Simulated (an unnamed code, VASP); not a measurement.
# Au in VASP and in the unnamed code

```
Au
1.0
     1.53339   -2.73724    0.00000
     1.53339    2.73724    0.00000
     0.00000    0.00000    4.80068
Au
2
Direct
  0.66386 0.33614 0.25000
  0.33614 0.66386 0.75000
```

Change from the starting cell: strain +0.0875 x Voigt [1, 1, 0, 0, 0, 0], atoms carried along.

Alike in both runs: task single point; functional PBEsol; k mesh 24 × 24 × 12; occupations gaussian, width 0.15 eV; no spin polarisation.

```csv
,VASP,unnamed code
version,VASP 6.6.1,unnamed code
potentials or method,"VASP PAW PBE potentials, release 64 (Au)","scalar-relativistic, plane waves, PAW"
plane-wave cutoff (eV),520,420
valence electrons in the cell,22,38
```

|  | VASP | unnamed code | unnamed code less VASP |
| --- | --- | --- | --- |
| gap on the k mesh at the Fermi level (eV) | none | none | - |
| pressure (GPa) | -17.3 | -17.2 | +0.12 |
| traceless stress, the component that is largest in VASP (GPa) | 1.12 | 1.14 | +0.021 |

VASP's potentials were made for PBE, not for PBEsol. A gap of «none» marks a metal or a gap that the smearing closes. VASP's potentials hold 22 valence electrons a cell and the unnamed code's 38, so a difference there can come from the potentials and not from the codes.

Spin-orbit coupling is off throughout.

Time and hardware:

- unnamed code: 21 s of wall time on 1 thread of an Intel Xeon 6975P-C (Granite Rapids), started by `dft run input.yaml --threads 1 --pin off --max-ram 2560MiB --backend cpu --events-out ev --progress --plain --runs-dir out`.

Each time is that of a single run on a shared host, so it is rough. A run may also have computed things that aren't shown. The unnamed code was a development build. These times show the scale of the cost.
